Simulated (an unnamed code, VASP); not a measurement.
**ZrC: VASP beside the unnamed code**

```
Zr C
1.0
     0.00000    2.36500    2.36500
     2.36500    0.00000    2.36500
     2.36500    2.36500    0.00000
Zr C
1 1
Direct
  0.50000 0.50000 0.50000
  0.00000 0.00000 0.00000
```

Alike in both runs: functional LDA; k mesh 10 × 10 × 10; occupations fermi-dirac, width 0.05 eV; non-collinear spin, spin-orbit coupling.

```csv
,VASP,unnamed code
version,VASP 6.6.1,unnamed code
potentials or method,"VASP PAW LDA potentials, release 64 (Zr_sv, C)",unnamed-code PAW
plane-wave cutoff (eV),600,420
valence electrons in the cell,16,16
task,single point,band structure
```

|  | VASP | unnamed code | unnamed code less VASP |
| --- | --- | --- | --- |
| pressure (GPa) | -12.0 | -12.5 | -0.46 |

LDA's correlation is that of Perdew and Zunger in VASP and of Perdew and Wang (1992) in the unnamed code.

Cost of the runs:

- unnamed code: 8.1 s of wall time on 2 threads of an Arm Neoverse V2, started by `dft run input.yaml --threads 2 --pin off --max-ram 5120MiB --backend cpu --events-out ev --progress --plain --runs-dir out`.

Each run was timed once on a shared host, so it is rough. A run may also have computed things that aren't shown. The unnamed code was a development build. These times show the scale of the cost.
